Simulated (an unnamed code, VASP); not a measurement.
One calculation of Cd2Se3, two programs

The input INCAR:

```
PREC = Accurate
ENCUT = 600
EDIFF = 1E-7
ISMEAR = 0
SIGMA = 0.1
LREAL = F
LASPH = T
NELM = 80
ALGO = Normal
ISIF = 3
LWAVE = F
LCHARG = F
GGA = PE
IBRION = 2
NSW = 100
EDIFFG = -0.01
```

The input KPOINTS:

```
Automatic mesh
0
Gamma
  12 12 4
```

Contents of POSCAR:

```
Cd2Se3
1.0
    3.9780997755      0.0000000000      0.0000000000
   -1.9890498878      3.4451354644      0.0000000000
    0.0000000000      0.0000000000      8.8140692634
Cd Se
2 3
Direct
    0.6666666667      0.3333333333      0.8029968202
    0.3333333333      0.6666666667      0.1970031798
    0.6666666667      0.3333333333      0.3683831847
    0.3333333333      0.6666666667      0.6316168153
    0.0000000000      0.0000000000      0.0000000000
```

Input for the unnamed code:

```yaml
crystal:
  lattice:
    - [3.9780997755, 0.0, 0.0]
    - [-1.9890498878, 3.4451354644, 0.0]
    - [0.0, 0.0, 8.8140692634]
  atoms:
    - { symbol: Cd, position: [0.6666666667, 0.3333333333, 0.8029968202] }
    - { symbol: Cd, position: [0.3333333333, 0.6666666667, 0.1970031798] }
    - { symbol: Se, position: [0.6666666667, 0.3333333333, 0.3683831847] }
    - { symbol: Se, position: [0.3333333333, 0.6666666667, 0.6316168153] }
    - { symbol: Se, position: [0.0, 0.0, 0.0] }
basis:
  ecutwfc: 420
kpoints:
  mp_grid: { grid: [12, 12, 4] }
hamiltonian:
  xc: pbe
scf:
  occupations: { method: gaussian, width: 0.1 }
output:
  forces: true
  stress: true
  eigenvalues: true
relax:
  adjacent_minimum: "off"
  f_tol: 0.01
  max_steps: 80
  cell: { stress_tol: 0.05 }
```

Change from the starting cell: species swapped into the Tb2O3 type (P-3m1, No. 164).

Alike in both runs: task relaxation of cell and atoms; functional PBE; k mesh 12 × 12 × 4; occupations gaussian, width 0.1 eV; no spin polarisation.

|  | VASP | unnamed code |
| --- | --- | --- |
| version | VASP 6.6.1 | unnamed code |
| potentials or method | VASP PAW PBE potentials, release 64 (Cd, Se), cutoff 600 eV | scalar-relativistic, plane waves, PAW |
| valence electrons in the cell | 42 | 88 |

|  | VASP | unnamed code | unnamed code less VASP |
| --- | --- | --- | --- |
| gap on the k mesh at the Fermi level, each at its own relaxed structure (eV) | none | none | - |
| relaxed volume (Å³/atom) | 24.38 | 24.28 | -0.096 |
| relaxed cell length with the largest relative difference (Å) | 4.008 | 4.003 | -0.0055 |

A gap of «none» marks a metal or a gap that the smearing closes. VASP's potentials hold 42 valence electrons a cell and the unnamed code's 88, so a difference there can come from the potentials and not from the codes.

Time and hardware:

|  | unnamed code | VASP |
| --- | --- | --- |
| wall time | 81 s | not given |
| run on | 1 thread | 1 core |
| processor | Intel Xeon Platinum 8488C (Sapphire Rapids) | Intel Xeon 6975P-C (Granite Rapids) |
| launch command | `dft run input.yaml --threads 1 --pin off --max-ram 2560MiB --backend cpu --events-out ev --progress --plain --runs-dir out` | `mpirun -np 1 vasp_std > vasp.out` |

Each time is that of a single run on a host shared with other jobs, which can slow it. The unnamed code's time covers its whole relaxation, of 5 steps. The unnamed code was a development build.
